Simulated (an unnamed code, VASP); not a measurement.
**KTaO3: VASP beside the unnamed code**

The input INCAR:

```
PREC = Accurate
ENCUT = 700
EDIFF = 1E-7
ISMEAR = -1
SIGMA = 0.05
LREAL = False
LASPH = True
NELM = 120
ALGO = Normal
ISIF = 3
LWAVE = False
LCHARG = False
GGA = B5
ALDAX = 1.0
AGGAX = 1.0
AGGAC = 1.0
ALDAC = 0.0
IVDW = 13
VDW_S6 = 1.0
VDW_S8 = 2.34076671
VDW_A1 = 0.44488865
VDW_A2 = 4.0933009
IBRION = 2
NSW = 60
EDIFFG = -0.01
GGA_COMPAT = False
NELMIN = 4
```

File KPOINTS:

```
regular mesh
0
Gamma
  7 7 7
```

File POSCAR:

```
KTaO3
1.0
    3.9883000000      0.0000000000      0.0000000000
    0.0000000000      3.9883000000      0.0000000000
    0.0000000000      0.0000000000      3.9883000000
Ta K O
1 1 3
Direct
    0.0000000000      0.0000000000      0.0000000000
    0.5000000000      0.5000000000      0.5000000000
    0.0000000000      0.0000000000      0.5000000000
    0.0000000000      0.5000000000      0.0000000000
    0.5000000000      0.0000000000      0.0000000000
```

The input input.yaml:

```yaml
crystal:
  lattice:
    - [3.9883, 0.0, 0.0]
    - [0.0, 3.9883, 0.0]
    - [0.0, 0.0, 3.9883]
  atoms:
    - { symbol: Ta, position: [0.0, 0.0, 0.0] }
    - { symbol: K, position: [0.5, 0.5, 0.5] }
    - { symbol: O, position: [0.0, 0.0, 0.5] }
    - { symbol: O, position: [0.0, 0.5, 0.0] }
    - { symbol: O, position: [0.5, 0.0, 0.0] }
hamiltonian:
  xc: blyp
  pseudopotentials: { kind: paw }
  dispersion: d4
kpoints:
  mp_grid: { grid: [7, 7, 7] }
scf:
  occupations: { method: fermi_dirac, width: 0.05 }
output:
  forces: true
  stress: true
relax:
  f_tol: 0.01
  max_steps: 40
  cell: { stress_tol: 0.05 }
```

Alike in both runs: task relaxation of cell and atoms; functional BLYP; dispersion D4; k mesh 7 × 7 × 7; occupations fermi-dirac, width 0.05 eV; no spin polarisation.

```csv
,VASP,unnamed code
version,VASP 6.6.1,unnamed code
potentials or method,"VASP PAW PBE potentials, release 64 (Ta_sv_GW, K_sv, O)",unnamed-code PAW
plane-wave cutoff (eV),700,420
valence electrons in the cell,40,40
```

```tsv
	VASP	unnamed code	unnamed code less VASP
relaxed volume (Å³/atom)	13.13	13.09	-0.047
relaxed length of the cell vector where the two differ most in proportion (Å)	4.034	4.030	-0.0048
```

VASP's potentials were made for PBE, not for BLYP.

Neither program's run includes spin-orbit coupling. Noted on the unnamed code's run: odd divisions of the mesh miss points on the zone boundary, where band edges often lie, so the gap on the mesh can be too wide; the plane-wave basis is chosen anew once the cell has moved, so the energies of steps on either side of that aren't comparable.

Cost of the runs:

- unnamed code: 8.5 s of wall time on 2 threads of an Arm Neoverse V1, started by `dft run input.yaml --threads 2 --pin off --max-ram 5120MiB --backend cpu --events-out ev --progress --plain --runs-dir out`.

Each run was timed once on a shared host, so it is rough. The unnamed code's time covers its whole relaxation, of 7 steps. The unnamed code was a development build.
